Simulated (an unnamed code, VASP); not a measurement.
**One calculation of Pt, two programs**

```
Pt
1.0
     2.70819    0.00000    0.00000
    -1.35410    2.34536    0.00000
     0.00000    0.00000    4.67740
Pt
2
Cartesian
  1.3541 0.8295 3.5080
  0.0000 1.5159 1.1693
```

Change from the starting cell: mode 1 frozen in at +0.000 Å and mode 2 at +0.048 Å (largest displacements).

Alike in both runs: task single point; functional LDA; k mesh 18 × 18 × 10; occupations gaussian, width 0.15 eV; no spin polarisation.

|  | VASP | unnamed code |
| --- | --- | --- |
| version | VASP 6.6.1 | unnamed code |
| potentials or method | VASP PAW LDA potentials, release 64 (Pt_sv_GW) | scalar-relativistic, plane waves, PAW |
| plane-wave cutoff (eV) | 570 | 420 |
| valence electrons in the cell | 36 | 36 |

```tsv
	VASP	unnamed code	unnamed code less VASP
gap on the k mesh at the Fermi level (eV)	none	none	-
pressure (GPa)	-0.2	0.2	+0.39
traceless stress, the component that is largest in VASP (GPa)	-0.38	-0.10	+0.284
rms of the force components (eV/Å)	0.020	0.024	+0.0038
```

LDA's correlation is that of Perdew and Zunger in VASP and of Perdew and Wang (1992) in the unnamed code. Atom by atom the forces differ by 0.004 eV/Å (rms over components). A gap of «none» marks a metal or a gap that the smearing closes.

Neither program's run includes spin-orbit coupling.

Cost of the runs:

|  | VASP | unnamed code |
| --- | --- | --- |
| wall time | not given | 12 s |
| run on | 1 core | 1 thread |
| processor | AMD EPYC 9R45 (Zen 5) | AMD EPYC 7R43 (Zen 3) |
| launch command | `mpirun -np 1 vasp_std > vasp.out` | `dft run input.yaml --threads 1 --pin off --max-ram 2048MiB --backend cpu --events-out ev --progress --plain --runs-dir out` |

Each time is that of a single run on a shared host, so it is rough. A time includes anything else that the run computed. The unnamed code was a development build.
